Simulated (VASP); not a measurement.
Co:

```
CELL_PARAMETERS angstrom
2.50710 0.00000 0.00000
-1.25355 2.17121 0.00000
0.00000 0.00000 4.06860
ATOMIC_POSITIONS crystal
Co 0.33333 0.66667 0.25000
Co 0.66667 0.33333 0.75000
```

- Program: VASP 6.6.1
- Task: relaxation of cell and atoms
- Functional: BLYP
- Potentials or basis: VASP PAW PBE potentials, release 64 (Co)
- Cutoff: 600 eV
- k mesh: 14 × 14 × 8
- Occupations: fermi-dirac, width 0.1 eV
- Spin: no spin polarisation

At the start: pressure -4.7 GPa; volume 11.07 Å³/atom.

Question: Where does the relaxation end?

Answer: Over 5 steps the energy falls by 4.3 meV/atom and the volume is 10.82 Å³/atom (-2.3 %); space group P6_3/mmc (No. 194, to 0.05 Å).

Step by step:
```csv
step,energy change (eV),largest force (eV/Å),pressure (GPa),volume (Å³)
1,0.0000,0.0000,-4.73,22.15
2,0.0005,0.0000,5.59,21.12
3,-0.0082,0.0000,0.14,21.63
4,-0.0085,0.0000,-0.02,21.64
5,-0.0085,0.0000,0.00,21.64
```

Final structure:
```yaml
crystal:
  lattice:
    - [2.49526, 0.00000, 0.00000]
    - [-1.24763, 2.16095, 0.00000]
    - [0.00000, 0.00000, 4.01342]
  atoms:
    - { symbol: Co, position: [0.33333, 0.66667, 0.25000] }
    - { symbol: Co, position: [0.66667, 0.33333, 0.75000] }
```

Caveat: the PAW data sets were made with another functional, which shifts forces and pressure a little; the run has no spin polarisation.

Cost: the BLYP cell relaxation behind this (2 atoms in its input) needed 3.1 min on one MPI rank of AMD EPYC 7R43 (Zen 3). Launch command: `mpirun -np 1 vasp_std > vasp.out`. The host was shared, so the time is rough.
